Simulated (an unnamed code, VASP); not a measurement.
# ScAl3N4: VASP beside the unnamed code

The input INCAR:

```
SYSTEM = ScAl3N4
  ALGO = Normal
  EDIFF = 1E-7
  ENCUT = 520
  ISIF = 2
  ISMEAR = 0
  LASPH = .TRUE.
  LCHARG = .FALSE.
  LREAL = Auto
  LWAVE = .FALSE.
  NBANDS = 54
  NELM = 60
  PREC = Accurate
  SIGMA = 0.01
```

Contents of KPOINTS:

```
k-points
0
G
  6 6 4
  0 0 0
```

The input POSCAR:

```
ScAl3N4
1.0
    4.8052704893     -2.7733765745     -0.0071344788
   -3.2058220830     -0.0169330400     -4.8598131143
    3.2373037387      5.6052829177     -0.0013837804
Sc Al N
2 6 8
Direct
    0.3547512648      0.0453029155      0.0058817544
    0.9439593934      0.5380411863      0.1360321246
    0.8325939629      0.0104369292      0.2578575517
    0.3435871564      0.0184053669      0.5096169565
    0.8472377286      0.0211634322      0.7493346802
    0.4185169014      0.5105384255      0.3874418468
    0.9262412866      0.5173563863      0.6293038195
    0.4281192441      0.5287430130      0.8729452524
    0.6026626223      0.5800921168      0.1476524347
    0.1419563430      0.5989744080      0.4160638852
    0.6379105107      0.5977180454      0.6462350098
    0.1380206917      0.6014430819      0.8860611697
    0.7350296532      0.0904053333      0.0225716878
    0.1984174454      0.0813123369      0.2847867002
    0.7101112932      0.0948531338      0.5234762423
    0.2128845022      0.1092138889      0.7607388840
```

Input for the unnamed code:

```yaml
crystal:
  lattice:
    - [4.8052704893, -2.7733765745, -0.0071344788]
    - [-3.205822083, -0.01693304, -4.8598131143]
    - [3.2373037387, 5.6052829177, -0.0013837804]
  atoms:
    - { symbol: Sc, position: [0.3547512648, 0.0453029155, 0.0058817544] }
    - { symbol: Al, position: [0.8325939629, 0.0104369292, 0.2578575517] }
    - { symbol: Al, position: [0.3435871564, 0.0184053669, 0.5096169565] }
    - { symbol: Al, position: [0.8472377286, 0.0211634322, 0.7493346802] }
    - { symbol: Sc, position: [0.9439593934, 0.5380411863, 0.1360321246] }
    - { symbol: Al, position: [0.4185169014, 0.5105384255, 0.3874418468] }
    - { symbol: Al, position: [0.9262412866, 0.5173563863, 0.6293038195] }
    - { symbol: Al, position: [0.4281192441, 0.528743013, 0.8729452524] }
    - { symbol: "N", position: [0.6026626223, 0.5800921168, 0.1476524347] }
    - { symbol: "N", position: [0.141956343, 0.598974408, 0.4160638852] }
    - { symbol: "N", position: [0.6379105107, 0.5977180454, 0.6462350098] }
    - { symbol: "N", position: [0.1380206917, 0.6014430819, 0.8860611697] }
    - { symbol: "N", position: [0.7350296532, 0.0904053333, 0.0225716878] }
    - { symbol: "N", position: [0.1984174454, 0.0813123369, 0.2847867002] }
    - { symbol: "N", position: [0.7101112932, 0.0948531338, 0.5234762423] }
    - { symbol: "N", position: [0.2128845022, 0.1092138889, 0.760738884] }
basis:
  ecutwfc: 420
  xc_grid: 2
kpoints:
  mp_grid: { grid: [6, 6, 4] }
hamiltonian:
  xc: lda
  pseudopotentials: { kind: paw, paw: { folder: soft_1 } }
scf:
  occupations: { method: fixed }
output:
  forces: true
  stress: true
  eigenvalues: true
  polarization: {}
```

Change from the starting cell: polar distortion scaled by 0.70.

Alike in both runs: task single point; functional LDA; k mesh 6 × 6 × 4; no spin polarisation.

|  | VASP | unnamed code |
| --- | --- | --- |
| version | VASP 6.6.1 | unnamed code |
| potentials or method | VASP PAW LDA potentials, release 64 (Sc_sv, Al, N) | scalar-relativistic, plane waves, PAW |
| plane-wave cutoff (eV) | 520 | 420 |
| occupations | gaussian, width 0.01 eV | fixed |
| valence electrons in the cell | 80 | 80 |

|  | VASP | unnamed code | unnamed code less VASP |
| --- | --- | --- | --- |
| gap on the k mesh at the Fermi level (eV) | 2.79 | 2.81 | +0.015 |
| least direct gap on the mesh (eV) | 3.18 | 3.19 | +0.003 |
| pressure (GPa) | 1.5 | 0.7 | -0.88 |
| rms of the force components (eV/Å) | 0.607 | 0.587 | -0.0197 |

The unnamed code warns that its potentials were made for another functional, while VASP's fit it. LDA's correlation is that of Perdew and Zunger in VASP and of Perdew and Wang (1992) in the unnamed code.

Cost of the runs:

|  | VASP | unnamed code |
| --- | --- | --- |
| wall time | not given | 18 s |
| run on | 1 core | 8 threads |
| processor | Intel Xeon 8259CL | Intel Xeon Platinum 8488C (Sapphire Rapids) |
| launch command | `mpirun -np 1 vasp_std > vasp.out` | `dft run input.yaml --threads 8 --pin off --max-ram 24576MiB --backend cpu --events-out ev --progress --plain --runs-dir out` |

Each time is that of a single run on a shared host, so it is rough. A run may also have computed things that aren't shown. The unnamed code was a development build. These times show the scale of the cost.
